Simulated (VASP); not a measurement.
# SnO (P4/nmm) in VASP: single point with PBE

Aim: the single point of SnO with PBE.

Everything below comes from runs of VASP 6.6.1. Logs are shortened: lines on timing, memory, paths and dates and some standing lists are left out, and cuts for length are marked.

## Step 1: The cell of the first run

Symmetry: P4/nmm, No. 129, tetragonal system. Conventional cell: a = 3.868 Å, b = 3.868 Å, c = 5.073 Å, α = 90.00°, β = 90.00°, γ = 90.00°. Within 3.0 Å of Sn (site symmetry 4mm) lie 4 O at 2.25 Å. O (site symmetry -4m2) has 4 Sn at 2.25 Å and 4 O at 2.74 Å within 3.0 Å.

## Step 2: Single point, PBE

Contents of INCAR:

```
SYSTEM = SnO
PREC = Accurate
ENCUT = 520
EDIFF = 1E-7
ISMEAR = 0
SIGMA = 0.02
LREAL = .FALSE.
LASPH = .TRUE.
NELM = 80
ALGO = Normal
ISIF = 2
LWAVE = .FALSE.
LCHARG = .FALSE.
GGA = PE
NBANDS = 28
```

Contents of KPOINTS:

```
regular mesh
0
G
  10 10 8
  0 0 0
```

Contents of POSCAR:

```
SnO
1.0
    3.8680492609      0.0000000000      0.0000000000
    0.0000000000      3.8680492609      0.0000000000
    0.0000000000      0.0000000000      5.0730385925
Sn O
2 2
Direct
    0.5000000000      0.0000000000      0.2284882592
    0.0000000000      0.5000000000      0.7715117408
    0.0000000000      0.0000000000      0.0000000000
    0.5000000000      0.5000000000      0.0000000000
```

Potentials or basis: VASP PAW PBE potentials, release 64 (Sn_d, O).

Command:

```sh
> cat potpaw_PBE.64/Sn_d/POTCAR potpaw_PBE.64/O/POTCAR > POTCAR
> mpirun -np 1 vasp_std > vasp.out
```

OUTCAR:

```text
SYSTEM = SnO
   PREC = Accurate
   ENCUT = 520
   EDIFF = 1E-7
   ISMEAR = 0
   LREAL = .FALSE.
   LASPH = .TRUE.
   NELM = 80
   ISIF = 2
   GGA = PE

 ion  position               nearest neighbor table
   1  0.500  0.000  0.228-   3 2.25   4 2.25   4 2.25   3 2.25   2 3.59   2 3.59   2 3.59   2 3.59

   2  0.000  0.500  0.772-   3 2.25   4 2.25   3 2.25   4 2.25   1 3.59   1 3.59   1 3.59   1 3.59

   3  0.000  0.000  0.000-   1 2.25   2 2.25   2 2.25   1 2.25
   4  0.500  0.500  0.000-   1 2.25   2 2.25   1 2.25   2 2.25

  LATTYP: Found a simple tetragonal cell.
 ALAT       =     3.8680492609
 C/A-ratio  =     1.3115237812

  Lattice vectors:

 A1 = (   3.8680492609,   0.0000000000,   0.0000000000)
 A2 = (   0.0000000000,   3.8680492609,   0.0000000000)
 A3 = (   0.0000000000,   0.0000000000,   5.0730385925)

Analysis of symmetry for initial positions (statically):
=====================================================================
 Subroutine PRICEL returns:
 Original cell was already a primitive cell.

 Routine SETGRP: Setting up the symmetry group for a
 simple tetragonal supercell.

 Subroutine GETGRP returns: Found 16 space group operations
 (whereof  8 operations were pure point group operations)
 out of a pool of 16 trial point group operations.

The static configuration has the point symmetry D_2d.
 The point group associated with its full space group is D_4h.

Analysis of symmetry for dynamics (positions and initial velocities):
=====================================================================
 Subroutine PRICEL returns:
 Original cell was already a primitive cell.

 Routine SETGRP: Setting up the symmetry group for a
 simple tetragonal supercell.

 Subroutine GETGRP returns: Found 16 space group operations
 (whereof  8 operations were pure point group operations)
 out of a pool of 16 trial point group operations.

The dynamic configuration has the point symmetry D_2d.
 The point group associated with its full space group is D_4h.

 Subroutine INISYM returns: Found 16 space group operations
 (whereof  8 operations are pure point group operations),
 and found     1 'primitive' translations

----------------------------------------------------------------------------------------

                                     Primitive cell

  volume of cell :      75.9018

  direct lattice vectors                    reciprocal lattice vectors
     3.868049261  0.000000000  0.000000000     0.258528248  0.000000000  0.000000000
     0.000000000  3.868049261  0.000000000     0.000000000  0.258528248  0.000000000
     0.000000000  0.000000000  5.073038592     0.000000000  0.000000000  0.197120519

  length of vectors
     3.868049261  3.868049261  5.073038592     0.258528248  0.258528248  0.197120519

  position of ions in fractional coordinates (direct lattice)
     0.500000000  0.000000000  0.228488259
     0.000000000  0.500000000  0.771511741
     0.000000000  0.000000000  0.000000000
     0.500000000  0.500000000  0.000000000

  ion indices of the primitive-cell ions
   primitive index   ion index
                 1           1
                 2           2
                 3           3
                 4           4

----------------------------------------------------------------------------------------

 KPOINTS: regular mesh

Automatic generation of k-mesh.
 Grid dimensions read from file:
 generate k-points for:   10   10    8

 Generating k-lattice:

  Cartesian coordinates                     Fractional coordinates (reciprocal lattice)
     0.025852825  0.000000000  0.000000000     0.100000000  0.000000000  0.000000000
     0.000000000  0.025852825  0.000000000     0.000000000  0.100000000  0.000000000
     0.000000000  0.000000000  0.024640065     0.000000000  0.000000000  0.125000000

  Length of vectors
     0.025852825  0.025852825  0.024640065

  Shift w.r.t. Gamma in fractional coordinates (k-lattice)
     0.000000000  0.000000000  0.000000000

 Subroutine IBZKPT returns following result:
 ===========================================

 Found    105 irreducible k-points:

 Following reciprocal coordinates:
            Coordinates               Weight
  0.000000  0.000000  0.000000      1.000000
  0.100000  0.000000  0.000000      4.000000
  0.200000  0.000000  0.000000      4.000000
  0.300000  0.000000  0.000000      4.000000
  0.400000  0.000000  0.000000      4.000000
  0.500000  0.000000  0.000000      2.000000
[... 16 lines left out ...]
  0.100000  0.000000  0.125000      8.000000
  0.200000  0.000000  0.125000      8.000000
 [... further k-points ...]
   k-points           NKPTS =    105   k-points in BZ     NKDIM =    105   number of bands    NBANDS=     28
   number of dos      NEDOS =    301   number of ions     NIONS =      4
   total plane-waves  NPLWV =  36000
   dimension x,y,z NGX =    30 NGY =   30 NGZ =   40
   dimension x,y,z NGXF=    60 NGYF=   60 NGZF=   80
   ions per type =               2   2
   NGX,Y,Z   is equivalent  to a cutoff of  12.89, 12.89, 13.11 a.u.
   NGXF,Y,Z  is equivalent  to a cutoff of  25.79, 25.79, 26.22 a.u.
 SYSTEM =  SnO
   PREC   = accura    normal or accurate (medium, high low for compatibility)
   ISTART =      0    job   : 0-new  1-cont  2-samecut
   ICHARG =      2    charge: 1-file 2-atom 10-const
   ISPIN  =      1    spin polarized calculation?
   LNONCOLLINEAR =      F non collinear calculations
   LSORBIT =      F    spin-orbit coupling
   LASPH  =      T    aspherical Exc in radial PAW
   ENCUT  =  520.0 eV  38.22 Ry    6.18 a.u.   7.19  7.19  9.43*2*pi/ulx,y,z
   NELM   =     80;   NELMIN=  2; NELMDL= -5     # of ELM steps
   EDIFF  = 0.1E-06   stopping-criterion for ELM
   LREAL  =      F    real-space projection
   EDIFFG = 0.1E-05   stopping-criterion for IOM
   NSW    =      0    number of steps for IOM
   IBRION =     -1    ionic relax: 0-MD 1-quasi-New 2-CG
   NFREE  =      0    steps in history (QN), initial steepest desc. (CG)
   ISIF   =      2    stress and relaxation
   ISYM   =      2    0-nonsym 1-usesym 2-fastsym
   POTIM  = 0.5000    time-step for ionic-motion
   TEBEG  =    0.0;   TEEND  =   0.0 temperature during run
   PSTRESS=    0.0 pullay stress
   NELECT =      40.0000    total number of electrons
   NUPDOWN=      -1.0000    fix difference up-down
   EMIN   =  10.00;   EMAX   =-10.00  energy-range for DOS
   EFERMI =   0.00;   METHOD = LEGACY
   ISMEAR =     0;   SIGMA  =   0.02  broadening in eV -4-tet -1-fermi 0-gaus
   EFERMI_NEDOS =   21; number of points for ismear=-14 and -15
   IALGO  =     38    algorithm
   IMIX   =      4    mixing-type and parameters
     AMIX     =   0.40;   BMIX     =  1.00
     AMIX_MAG =   1.60;   BMIX_MAG =  1.00
  volume/ion in A,a.u.               =      18.98       128.05
  Fermi-wavevector in a.u.,A,eV,Ry     =   1.322343  2.498866 23.791024  1.748591
  Thomas-Fermi vector in A             =   2.452031
   LORBIT       =      0    0 simple, 1 ext, 2 COOP (PROOUT), +10 PAW based schemes
   GGA     = PE    functional components
   LHFCALC =     F    Hartree Fock is set to
   AEXX    =    0.0000 exact exchange contribution
   IVDW    =     0    specifies the selected vdW correction
   LEPSILON=     F    determine dielectric tensor
   LRPA    =     F    only Hartree local field effects (RPA)
 non-spin polarized calculation
 Gauss-broadening in eV      SIGMA  =   0.02
  energy-cutoff  :      520.00
  volume of cell :       75.90
 maximum number of plane-waves:      2068
 NGX is ok and might be reduce to    30

 number of electron      39.9999996 magnetization

 Free energy of the ion-electron system (eV)
  ---------------------------------------------------
  ext. energy  EPLUGINS =         0.00000000
  ---------------------------------------------------
  free energy    TOTEN  =       -22.72593224 eV

  energy without entropy =      -22.72593224  energy(sigma->0) =      -22.72593224

 E-fermi :   6.3051     XC(G=0):  -9.8151

 val. band max:        6.1211114982   @ k =   0.1000   0.0000   0.0000
 cond. band min:       6.6350212459   @ k =   0.5000   0.5000   0.0000
 fundamental gap:      0.5139097477
 Fermi energy:         6.3051198401

 k-point     1 :       0.0000    0.0000    0.0000
  band No.  band energies     occupation
      1     -15.6192      2.00000
      2     -15.2553      2.00000
      3     -15.2500      2.00000
      4     -15.2500      2.00000
      5     -15.2208      2.00000
      6     -15.2061      2.00000
[... 20 lines left out ...]
     27      13.0823      0.00000
     28      13.5903      0.00000

 k-point     2 :       0.1000    0.0000    0.0000
  band No.  band energies     occupation
      1     -15.6140      2.00000
      2     -15.2540      2.00000
      3     -15.2487      2.00000
      4     -15.2484      2.00000
      5     -15.2220      2.00000
      6     -15.2032      2.00000
[... 20 lines left out ...]
     27      13.2636      0.00000
     28      14.3342      0.00000

 k-point     3 :       0.2000    0.0000    0.0000
  band No.  band energies     occupation
      1     -15.5993      2.00000
      2     -15.2823      2.00000
      3     -15.2452      2.00000
      4     -15.2434      2.00000
      5     -15.2249      2.00000
      6     -15.2245      2.00000
[... 20 lines left out ...]
     27      13.4652      0.00000
     28      15.8011      0.00000

 k-point     4 :       0.3000    0.0000    0.0000
  band No.  band energies     occupation
      1     -15.5760      2.00000
      2     -15.3593      2.00000
      3     -15.2408      2.00000
      4     -15.2357      2.00000
      5     -15.2286      2.00000
      6     -15.2202      2.00000
[... 578 lines left out ...]
     27      12.9831      0.00000
     28      13.6982      0.00000

 k-point    23 :       0.1000    0.0000    0.1250
  band No.  band energies     occupation
      1     -15.6129      2.00000
      2     -15.2557      2.00000
      3     -15.2470      2.00000
      4     -15.2459      2.00000
      5     -15.2208      2.00000
      6     -15.2022      2.00000
[... 20 lines left out ...]
     27      13.2287      0.00000
     28      14.3808      0.00000

 k-point    24 :       0.2000    0.0000    0.1250
  band No.  band energies     occupation
      1     -15.5985      2.00000
      2     -15.2853      2.00000
      3     -15.2454      2.00000
      4     -15.2408      2.00000
      5     -15.2253      2.00000
      6     -15.2235      2.00000
[... 20 lines left out ...]
     27      13.5403      0.00000
     28      15.7779      0.00000

 [... further k-points ...]

------------------------ aborting loop because EDIFF is reached ----------------------------------------

  FORCE on cell =-STRESS in cart. coord.  units (eV):
  Direction    XX          YY          ZZ          XY          YZ          ZX
  --------------------------------------------------------------------------------------
  -------------------------------------------------------------------------------------
  Total        0.0886467      0.0886467      0.1066791      0.0000000     -0.0000000      0.0000000
  in kB        1.8712029      1.8712029      2.2518416      0.0000000     -0.0000000      0.0000000
  external PRESSURE =       1.9980825 kB  Pullay stress =       0.0000000 kB

 VOLUME and BASIS-vectors are now :
 -----------------------------------------------------------------------------
  energy-cutoff  :      520.00
  volume of cell :       75.90
      direct lattice vectors                 reciprocal lattice vectors
     3.868049261  0.000000000  0.000000000     0.258528248  0.000000000  0.000000000
     0.000000000  3.868049261  0.000000000     0.000000000  0.258528248  0.000000000
     0.000000000  0.000000000  5.073038592     0.000000000  0.000000000  0.197120519

 POSITION                                       TOTAL-FORCE (eV/Angst)
 -----------------------------------------------------------------------------------
      1.93402      0.00000      1.15913        -0.000000      0.000000      0.079473
      0.00000      1.93402      3.91391         0.000000      0.000000     -0.079473
      0.00000      0.00000      0.00000         0.000000      0.000000      0.000000
      1.93402      1.93402      0.00000         0.000000     -0.000000      0.000000
 -----------------------------------------------------------------------------------
    total drift:                                0.000000      0.000000      0.000000

  FREE ENERGIE OF THE ION-ELECTRON SYSTEM (eV)
  ---------------------------------------------------
  free  energy   TOTEN  =       -22.7259322442 eV

  energy  without entropy=      -22.7259322442  energy(sigma->0) =      -22.72593224
```

It took 4.1 min on 1 thread of Intel Xeon Platinum 8259CL at 2.50GHz (Skylake/Cascade Lake), shared host; peak memory 0.31 GiB.

What came out:

| Item | Value |
| --- | --- |
| Free energy | -22.7259 eV |
| Pressure | 0.2 GPa |
| Largest force | 0.079 eV/Å |
| Band gap on the k mesh | 0.51 eV (least direct gap 1.91 eV) |

Forces in eV/Å, atoms in the order of the input:
```
Sn   0.000  0.000  0.079
Sn   0.000  0.000 -0.079
O    0.000  0.000  0.000
O    0.000  0.000  0.000
```

Caveat: semilocal functionals underestimate gaps, and a narrow one can read as zero; spin-orbit coupling is left out, which moves the levels of the heavy elements. As with any semilocal functional, this PBE gap is likely too small.
